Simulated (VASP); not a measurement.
# Si4O in VASP: a series of runs

The runs below take Si4O through single point, with PBE+D3(BJ).

Program: VASP 6.6.1. These are calculated values, not measurements. Logs are shortened: lines on timing, memory, paths and dates and some standing lists are left out, and cuts for length are marked.

### 1 The cell of the first run

The cell holds a slab with vacuum, 5 atoms: a = 3.833 Å, b = 3.833 Å, c = 21.103 Å, α = 90.00°, β = 90.00°, γ = 90.00°.

### 2 Single point, PBE+D3(BJ), collinear spin, ferromagnetic start

INCAR

```
ALGO = Normal
DIPOL = 0.5 0.5 0.327
EDIFF = 1E-7
ENCUT = 520
GGA = PE
IDIPOL = 3
ISIF = 2
ISMEAR = 0
ISPIN = 2
IVDW = 12
LASPH = T
LCHARG = F
LDIPOL = T
LORBIT = 11
LREAL = F
LWAVE = F
MAGMOM = 0 0 0 0 2
NBANDS = 23
NELM = 150
PREC = Accurate
SIGMA = 0.05
```

KPOINTS

```
k-points
0
Gamma
  7 7 1
```

POSCAR

```
Si4O
1.0
    3.8333442603      0.0000000000      0.0000000000
    0.0000000000      3.8333442603      0.0000000000
    0.0000000000      0.0000000000     21.1034818054
Si O
4 1
Direct
    0.0000000000      0.5000000000      0.1895421825
    0.0000000000      0.0000000000      0.2537634268
    0.5000000000      0.0000000000      0.3207061911
    0.5000000000      0.5000000000      0.3839879068
    1.0000000000      0.7500000000      0.4882361072
```

Potentials or basis: VASP PAW PBE potentials, release 64 (Si, O).

Launch:

```console
cat potpaw_PBE.64/Si/POTCAR potpaw_PBE.64/O/POTCAR > POTCAR
mpirun -np 1 vasp_std > vasp.out
```

OUTCAR:

```text
EDIFF = 1E-7
   ENCUT = 520
   GGA = PE
   ISIF = 2
   ISMEAR = 0
   ISPIN = 2
   IVDW = 12
   LASPH = T
   LORBIT = 11
   LREAL = F
   NELM = 150
   PREC = Accurate
 IVDW          = 12

 ion  position               nearest neighbor table
   1  0.000  0.500  0.190-   2 2.35   2 2.35
   2  0.000  0.000  0.254-   1 2.35   1 2.35   3 2.38   3 2.38
   3  0.500  0.000  0.321-   4 2.34   4 2.34   2 2.38   2 2.38
   4  0.500  0.500  0.384-   3 2.34   3 2.34
   5  0.000  0.750  0.488-

  LATTYP: Found a simple tetragonal cell.
 ALAT       =     3.8333442603
 C/A-ratio  =     5.5052404304

  Lattice vectors:

 A1 = (   3.8333442603,   0.0000000000,   0.0000000000)
 A2 = (   0.0000000000,   3.8333442603,   0.0000000000)
 A3 = (   0.0000000000,   0.0000000000,  21.1034818054)

Analysis of symmetry for initial positions (statically):
=====================================================================
 Subroutine PRICEL returns:
 Original cell was already a primitive cell.

 Routine SETGRP: Setting up the symmetry group for a
 simple tetragonal supercell.

 Subroutine GETGRP returns: Found  2 space group operations
 (whereof  2 operations were pure point group operations)
 out of a pool of 16 trial point group operations.

The static configuration has the point symmetry C_1h.

Analysis of symmetry for dynamics (positions and initial velocities):
=====================================================================
 Subroutine PRICEL returns:
 Original cell was already a primitive cell.

 Routine SETGRP: Setting up the symmetry group for a
 simple tetragonal supercell.

 Subroutine GETGRP returns: Found  2 space group operations
 (whereof  2 operations were pure point group operations)
 out of a pool of 16 trial point group operations.

The dynamic configuration has the point symmetry C_1h.

Analysis of structural, dynamic, and magnetic symmetry:
=====================================================================
 Subroutine PRICEL returns:
 Original cell was already a primitive cell.

 Routine SETGRP: Setting up the symmetry group for a
 simple tetragonal supercell.

 Subroutine GETGRP returns: Found  2 space group operations
 (whereof  2 operations were pure point group operations)
 out of a pool of 16 trial point group operations.

The overall configuration has the point symmetry C_1h.

 Subroutine INISYM returns: Found  2 space group operations
 (whereof  2 operations are pure point group operations),
 and found     1 'primitive' translations

----------------------------------------------------------------------------------------

                                     Primitive cell

  volume of cell :     310.1057

  direct lattice vectors                    reciprocal lattice vectors
     3.833344260  0.000000000  0.000000000     0.260868822  0.000000000  0.000000000
     0.000000000  3.833344260  0.000000000     0.000000000  0.260868822  0.000000000
     0.000000000  0.000000000 21.103481805     0.000000000  0.000000000  0.047385546

  length of vectors
     3.833344260  3.833344260 21.103481805     0.260868822  0.260868822  0.047385546

  position of ions in fractional coordinates (direct lattice)
     0.000000000  0.500000000  0.189542182
     0.000000000  0.000000000  0.253763427
     0.500000000  0.000000000  0.320706191
     0.500000000  0.500000000  0.383987907
     0.000000000  0.750000000  0.488236107

  ion indices of the primitive-cell ions
   primitive index   ion index
                 1           1
                 2           2
                 3           3
                 4           4
                 5           5

----------------------------------------------------------------------------------------

 KPOINTS: k-points

Automatic generation of k-mesh.
 Grid dimensions read from file:
 generate k-points for:    7    7    1

 Generating k-lattice:
[... 23 lines left out ...]
  0.000000  0.285714  0.000000      2.000000
  0.428571  0.000000  0.000000      2.000000
[... 8 lines left out ...]
 -0.285714  0.428571  0.000000      4.000000
  0.428571  0.428571  0.000000      4.000000
   k-points           NKPTS =     16   k-points in BZ     NKDIM =     16   number of bands    NBANDS=     23
   number of dos      NEDOS =    301   number of ions     NIONS =      5
   total plane-waves  NPLWV = 144000
   dimension x,y,z NGX =    30 NGY =   30 NGZ =  160
   dimension x,y,z NGXF=    60 NGYF=   60 NGZF=  320
   ions per type =               4   1
   NGX,Y,Z   is equivalent  to a cutoff of  13.01, 13.01, 12.60 a.u.
   NGXF,Y,Z  is equivalent  to a cutoff of  26.02, 26.02, 25.21 a.u.
 SYSTEM =  unknown system
   PREC   = accura    normal or accurate (medium, high low for compatibility)
   ISTART =      0    job   : 0-new  1-cont  2-samecut
   ICHARG =      2    charge: 1-file 2-atom 10-const
   ISPIN  =      2    spin polarized calculation?
   LNONCOLLINEAR =      F non collinear calculations
   LSORBIT =      F    spin-orbit coupling
   LASPH  =      T    aspherical Exc in radial PAW
   ENCUT  =  520.0 eV  38.22 Ry    6.18 a.u.   7.13  7.13 39.24*2*pi/ulx,y,z
   NELM   =    150;   NELMIN=  2; NELMDL= -5     # of ELM steps
   EDIFF  = 0.1E-06   stopping-criterion for ELM
   LREAL  =      F    real-space projection
   EDIFFG = 0.1E-05   stopping-criterion for IOM
   NSW    =      0    number of steps for IOM
   IBRION =     -1    ionic relax: 0-MD 1-quasi-New 2-CG
   NFREE  =      0    steps in history (QN), initial steepest desc. (CG)
   ISIF   =      2    stress and relaxation
   ISYM   =      2    0-nonsym 1-usesym 2-fastsym
   POTIM  = 0.5000    time-step for ionic-motion
   TEBEG  =    0.0;   TEEND  =   0.0 temperature during run
   PSTRESS=    0.0 pullay stress
   NELECT =      22.0000    total number of electrons
   NUPDOWN=      -1.0000    fix difference up-down
   EMIN   =  10.00;   EMAX   =-10.00  energy-range for DOS
   EFERMI =   0.00;   METHOD = LEGACY
   ISMEAR =     0;   SIGMA  =   0.05  broadening in eV -4-tet -1-fermi 0-gaus
   EFERMI_NEDOS =   21; number of points for ismear=-14 and -15
   IALGO  =     38    algorithm
   IMIX   =      4    mixing-type and parameters
     AMIX     =   0.40;   BMIX     =  1.00
     AMIX_MAG =   1.60;   BMIX_MAG =  1.00
  volume/ion in A,a.u.               =      62.02       418.54
  Fermi-wavevector in a.u.,A,eV,Ry     =   0.677713  1.280692  6.249086  0.459295
  Thomas-Fermi vector in A             =   1.755403
   LORBIT       =     11    0 simple, 1 ext, 2 COOP (PROOUT), +10 PAW based schemes
   GGA     = PE    functional components
   LHFCALC =     F    Hartree Fock is set to
   AEXX    =    0.0000 exact exchange contribution
   IVDW    =    12    specifies the selected vdW correction
   LEPSILON=     F    determine dielectric tensor
   LRPA    =     F    only Hartree local field effects (RPA)
 spin polarized calculation
 Gauss-broadening in eV      SIGMA  =   0.05
  energy-cutoff  :      520.00
  volume of cell :      310.11
 maximum number of plane-waves:      8388
 NGX is ok and might be reduce to    30

 dipolmoment           0.000000      0.000000     -0.009461 electrons x Angstroem

 number of electron      22.0000004 magnetization       1.3955638

 dipolmoment           0.000000      0.000000      0.166603 electrons x Angstroem

 Free energy of the ion-electron system (eV)
  ---------------------------------------------------
  ext. energy  EPLUGINS =         0.00000000
  ---------------------------------------------------
  free energy    TOTEN  =       -20.77627351 eV

  energy without entropy =      -20.77206015  energy(sigma->0) =      -20.77416683

 E-fermi :  -2.9789     XC(G=0):  -3.7612

 val. band max:       -2.9846472647   @ k =  -0.1429   0.2857   0.0000
 cond. band min:      -2.9543605037   @ k =   0.2857   0.2857   0.0000
 fundamental gap:      0.0302867610
 Fermi energy:        -2.9789398892

 spin component 1

 k-point     1 :       0.0000    0.0000    0.0000
  band No.  band energies     occupation
      1     -20.3586      1.00000
      2     -13.9904      1.00000
      3     -11.8236      1.00000
      4      -8.4655      1.00000
      5      -6.1650      1.00000
      6      -5.5300      1.00000
[... 405 lines left out ...]
     22       5.8786      0.00000
     23       6.2910      0.00000
 Fermi energy:        -2.9789398892

 spin component 2

 k-point     1 :       0.0000    0.0000    0.0000
  band No.  band energies     occupation
      1     -17.6648      1.00000
      2     -14.0086      1.00000
      3     -11.8563      1.00000
      4      -8.5037      1.00000
      5      -5.0884      1.00000
      6      -4.8054      1.00000
[... 405 lines left out ...]
     22       5.8355      0.00000
     23       6.2850      0.00000

------------------------ aborting loop because EDIFF is reached ----------------------------------------

 vacuum level on the upper side and lower side of the slab       (xc-potential included)         1.006        -0.993

 Edisp (eV)   -1.00273

 E8    (eV) :    -0.4269

  FORCE on cell =-STRESS in cart. coord.  units (eV):
  Direction    XX          YY          ZZ          XY          YZ          ZX
  --------------------------------------------------------------------------------------
  -------------------------------------------------------------------------------------
  Total      -5.08367    -1.13300    -3.41671     0.00000    -1.38600     0.00000
  in kB     -26.26504    -5.85368   -17.65259     0.00000    -7.16085     0.00000
  external pressure =      -16.59 kB  Pullay stress =        0.00 kB

 VOLUME and BASIS-vectors are now :
 -----------------------------------------------------------------------------
  energy-cutoff  :      520.00
  volume of cell :      310.11
      direct lattice vectors                 reciprocal lattice vectors
     3.833344260  0.000000000  0.000000000     0.260868822  0.000000000  0.000000000
     0.000000000  3.833344260  0.000000000     0.000000000  0.260868822  0.000000000
     0.000000000  0.000000000 21.103481805     0.000000000  0.000000000  0.047385546

 POSITION                                       TOTAL-FORCE (eV/Angst)
 -----------------------------------------------------------------------------------
      0.00000      1.91667      4.00000         0.000000      0.052057     -0.118040
      0.00000      0.00000      5.35529         0.000000      0.055483      0.296753
      1.91667      0.00000      6.76802         0.000000     -0.166173      0.039668
      1.91667      1.91667      8.10348         0.000000      0.623295      1.146154
      0.00000      2.87501     10.30348         0.000000     -0.564663     -1.364536
 -----------------------------------------------------------------------------------
    total drift:                                0.000000      0.000154      0.000440

  FREE ENERGIE OF THE ION-ELECTRON SYSTEM (eV)
  ---------------------------------------------------
  free  energy   TOTEN  =       -21.7790005468 eV

  energy  without entropy=      -21.7747871890  energy(sigma->0) =      -21.77689387

 vacuum level on the upper side and lower side of the slab         4.475         2.437

 total charge

# of ion       s       p       d       tot
------------------------------------------
    1        0.865   0.720   0.000   1.585
    2        0.776   0.894   0.000   1.669
    3        0.776   0.897   0.000   1.672
    4        0.859   0.679   0.000   1.538
    5        1.618   2.978   0.000   4.595
--------------------------------------------------
tot          4.893   6.167   0.000  11.060

 magnetization (x)

# of ion       s       p       d       tot
------------------------------------------
    1       -0.003  -0.030   0.000  -0.034
    2        0.002  -0.016   0.000  -0.014
    3        0.005  -0.006   0.000  -0.001
    4        0.015  -0.025   0.000  -0.009
    5        0.013   1.236   0.000   1.249
--------------------------------------------------
tot          0.032   1.159   0.000   1.191
```

Run time: 22 min. Hardware: 1 thread of Intel Xeon 6975P-C, shared host; peak memory 0.58 GiB.

What came out:

| Quantity | Value |
| --- | --- |
| Free energy | -21.7790 eV |
| Largest force | 1.477 eV/Å |
| Net moment | 1.40 μB per cell |
| Site moments | Si -0.03, -0.01, -0.00 (each value once); O +1.25 μB |
| Valence electrons inside the program's atomic spheres | Si 1.58, 1.67, 1.54 (each value once); O 4.59 |
| Dispersion energy per atom | -0.201 eV |

Forces on the atoms (eV/Å):
```
Si   0.000  0.052 -0.118
Si   0.000  0.055  0.297
Si   0.000 -0.166  0.040
Si   0.000  0.623  1.146
O    0.000 -0.565 -1.365
```

### 3 Single point, PBE+D3(BJ), collinear spin, ferromagnetic start

INCAR

```
  ALGO = Normal
  DIPOL = 0.5 0.5 0.327
  EDIFF = 1E-7
  ENCUT = 520
  GGA = PE
  IDIPOL = 3
  ISIF = 2
  ISMEAR = 0
  ISPIN = 2
  IVDW = 12
  LASPH = T
  LCHARG = F
  LDIPOL = T
  LORBIT = 11
  LREAL = F
  LWAVE = F
  MAGMOM = 0 0 0 0 2
  NBANDS = 23
  NELM = 150
  PREC = Accurate
  SIGMA = 0.05
```

KPOINTS is that of step 2.

POSCAR, as its differences from that of step 2:

```diff
@@ -12,2 +12,2 @@
     0.5000000000      0.5000000000      0.3839879068
-    1.0000000000      0.7500000000      0.4882361072
+    0.5000000000      0.6250000000      0.4882361072
```

Potentials or basis: VASP PAW PBE potentials, release 64 (Si, O).

Launch:

```console
cat potpaw_PBE.64/Si/POTCAR potpaw_PBE.64/O/POTCAR > POTCAR
mpirun -np 1 vasp_std > vasp.out
```

OUTCAR:

```text
EDIFF = 1E-7
   ENCUT = 520
   GGA = PE
   ISIF = 2
   ISMEAR = 0
   ISPIN = 2
   IVDW = 12
   LASPH = T
   LORBIT = 11
   LREAL = F
   NELM = 150
   PREC = Accurate
 IVDW          = 12

 ion  position               nearest neighbor table
   1  0.000  0.500  0.190-   2 2.35   2 2.35
   2  0.000  0.000  0.254-   1 2.35   1 2.35   3 2.38   3 2.38
   3  0.500  0.000  0.321-   4 2.34   4 2.34   2 2.38   2 2.38
   4  0.500  0.500  0.384-   5 2.25   3 2.34   3 2.34
   5  0.500  0.625  0.488-   4 2.25

  LATTYP: Found a simple tetragonal cell.
 ALAT       =     3.8333442603
[... 1065 lines left out ...]
     0.000000000  0.000000000 21.103481805     0.000000000  0.000000000  0.047385546

 POSITION                                       TOTAL-FORCE (eV/Angst)
 -----------------------------------------------------------------------------------
      0.00000      1.91667      4.00000         0.000000      0.034018     -0.108878
      0.00000      0.00000      5.35529         0.000000      0.069992      0.323409
      1.91667      0.00000      6.76802         0.000000     -0.192898      0.251600
      1.91667      1.91667      8.10348         0.000000      1.052173      3.714186
      1.91667      2.39584     10.30348         0.000000     -0.963284     -4.180317
 -----------------------------------------------------------------------------------
    total drift:                                0.000000      0.000051      0.000333

  FREE ENERGIE OF THE ION-ELECTRON SYSTEM (eV)
  ---------------------------------------------------
  free  energy   TOTEN  =       -23.1120389801 eV

  energy  without entropy=      -23.1074148235  energy(sigma->0) =      -23.10972690

 vacuum level on the upper side and lower side of the slab         4.824         2.181

 total charge

# of ion       s       p       d       tot
------------------------------------------
    1        0.862   0.723   0.000   1.585
    2        0.773   0.894   0.000   1.667
    3        0.770   0.898   0.000   1.667
    4        0.806   0.712   0.000   1.519
    5        1.616   3.013   0.000   4.629
--------------------------------------------------
tot          4.827   6.241   0.000  11.068

 magnetization (x)

# of ion       s       p       d       tot
------------------------------------------
    1       -0.001   0.005   0.000   0.004
    2       -0.000  -0.006   0.000  -0.006
    3        0.000   0.005   0.000   0.005
    4       -0.005  -0.036   0.000  -0.041
    5        0.007   0.766   0.000   0.773
--------------------------------------------------
tot          0.001   0.734   0.000   0.735
```

OSZICAR:

```text
N       E                     dE             d eps       ncg     rms          rms(c)
DAV:   1     0.110579216423E+03    0.11058E+03   -0.70569E+03  1472   0.685E+02
DAV:   2    -0.679864383269E+01   -0.11738E+03   -0.11233E+03  2059   0.133E+02
DAV:   3    -0.234558051768E+02   -0.16657E+02   -0.16039E+02  1873   0.485E+01
[... 32 lines left out ...]
DAV:  36    -0.221260266903E+02   -0.67192E-06   -0.95257E-09  1537   0.496E-04    0.108E-04
DAV:  37    -0.221260269958E+02   -0.30544E-06   -0.44648E-09  1460   0.336E-04    0.467E-05
DAV:  38    -0.221260271807E+02   -0.18491E-06   -0.24038E-09  1456   0.226E-04    0.347E-05
DAV:  39    -0.221260272955E+02   -0.11485E-06   -0.12107E-09  1424   0.157E-04    0.277E-05
DAV:  40    -0.221260273682E+02   -0.72675E-07   -0.80454E-10  1389   0.107E-04
   1 F= -.23112039E+02 E0= -.23109727E+02  d E =-.462416E-02  mag=     0.9072
```

It took 14 min on 1 thread of Intel Xeon 6975P-C, shared host; peak memory 0.58 GiB.

Results:

| Quantity | Value |
| --- | --- |
| Free energy | -23.1120 eV |
| Largest force | 4.290 eV/Å |
| Net moment | 0.91 μB per cell |
| Site moments | Si +0.00, -0.01, +0.01, -0.04; O +0.77 μB |
| Valence electrons inside the program's atomic spheres | Si 1.58, 1.67, 1.52 (each value once); O 4.63 |
| Dispersion energy per atom | -0.197 eV |

Forces in eV/Å, atoms in the order of the input:
```
Si   0.000  0.034 -0.109
Si   0.000  0.070  0.323
Si   0.000 -0.193  0.252
Si   0.000  1.052  3.714
O    0.000 -0.963 -4.180
```

Levels at points of the mesh, in eV from the Fermi level:
Spin up:
```tsv
k point	band 9	band 10	band 11	band 12	band 13	band 14
(0.00, 0.00, 0.00)	-1.14	-0.78	-0.61	1.15	1.27	1.78
```
Spin down:
```tsv
k point	band 7	band 8	band 9	band 10	band 11	band 12	band 13	band 14
(0.00, 0.00, 0.00)	-1.86	-0.77	-0.49	-0.19	0.40	1.24	1.32	1.79
```
